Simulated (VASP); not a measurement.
The system is Os.

```xyz
1
Lattice="-1.5180 1.5180 1.5180 1.5180 -1.5180 1.5180 1.5180 1.5180 -1.5180" Properties=species:S:1:pos:R:3 pbc="T T T"
Os    0.0000    0.0000    0.0000
```

This isn't the form of Os at room conditions, which is hcp.

```yaml
Program: VASP 6.6.1
Task: relaxation of cell and atoms
Functional: r2SCAN
Potentials_or_basis: VASP PAW PBE potentials, release 64 (Os)
Cutoff: 600 eV
k_mesh: 14 × 14 × 14
Occupations: fermi-dirac, width 0.1 eV
Spin: no spin polarisation
```

At the start: pressure 16.2 GPa; volume 13.99 Å³/atom.

How do energy, volume and symmetry change on relaxing?

Over 4 steps the energy falls by 26.3 meV/atom and the volume is 14.54 Å³/atom (+3.9 %); space group Im-3m (No. 229, to 0.1 Å) before and after.

The path:
| step | energy change (eV) | largest force (eV/Å) | pressure (GPa) | volume (Å³) |
| --- | --- | --- | --- | --- |
| 1 | 0.0000 | 0.0000 | 16.17 | 13.99 |
| 2 | 0.3575 | 0.0000 | -41.66 | 17.05 |
| 3 | -0.0262 | 0.0000 | -1.10 | 14.58 |
| 4 | -0.0263 | 0.0000 | -0.08 | 14.54 |

Final structure:
```xyz
1
Lattice="-1.5375 1.5375 1.5375 1.5375 -1.5375 1.5375 1.5375 1.5375 -1.5375" Properties=species:S:1:pos:R:3 pbc="T T T"
Os    0.0000    0.0000    0.0000
```

Caveat: the PAW data sets were made with another functional, which shifts forces and pressure a little.

Time and hardware: the r2SCAN cell relaxation behind this took 4 min on one MPI rank of virtual AMD Turin. The command was `mpirun -np 1 vasp_std > vasp.out`. The host was shared, so the time is rough.
